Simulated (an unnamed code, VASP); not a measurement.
**ZrAl5N6 in VASP and in the unnamed code**

```
CELL_PARAMETERS angstrom
2.91468 0.00000 0.00000
-1.45734 2.52419 0.00000
0.00000 0.00000 15.55293
ATOMIC_POSITIONS crystal
Zr 0.66667 0.33333 0.50000
Al 0.33333 0.66667 0.67390
Al 0.33333 0.66667 0.00000
Al 0.33333 0.66667 0.32610
Al 0.66667 0.33333 0.83691
Al 0.66667 0.33333 0.16309
N 0.00000 0.00000 0.59447
N 0.00000 0.00000 0.91813
N 0.00000 0.00000 0.24529
N 0.00000 0.00000 0.75471
N 0.00000 0.00000 0.08187
N 0.00000 0.00000 0.40553
```

Alike in both runs: task single point; functional PBE; k mesh 6 × 6 × 1; occupations gaussian, width 0.1 eV; collinear spin.

```csv
,VASP,unnamed code
version,VASP 6.6.1,unnamed code
potentials or method,"VASP PAW PBE potentials, release 64 (Zr_sv, Al, N)","scalar-relativistic, plane waves, PAW"
plane-wave cutoff (eV),520,420
valence electrons in the cell,57,57
```

```tsv
	VASP	unnamed code	unnamed code less VASP
gap on the k mesh at the Fermi level (eV)	none	none	-
pressure (GPa)	0.2	0.0	-0.20
traceless stress, the component that is largest in VASP (GPa)	0.84	-0.02	-0.860
rms of the force components (eV/Å)	0.053	0.021	-0.0327
net moment per atom (μB)	0.07	0.03	-0.046
size of the moment on the site where the two differ most (μB)	0.47	0.08	-0.386
```

Site moments also hang on the region over which each program counts them. Atom by atom the forces differ by 0.041 eV/Å (rms over components). A gap of «none» marks a metal or a gap that the smearing closes. With one functional, cell and mesh, what is left measures potentials, basis and numerics.

The k mesh is coarse, so the values compare programs but aren't converged.

Cost of the runs:

- unnamed code: 23 s of wall time on 1 thread of an Intel Xeon at 2.5 GHz (Skylake/Cascade Lake), started by `dft run input.yaml --threads 1 --pin off --max-ram 2560MiB --backend cpu --events-out ev --progress --plain --runs-dir out`.

Each run was timed once on a shared host, so it is rough. A time includes anything else that the run computed. The unnamed code was a development build.
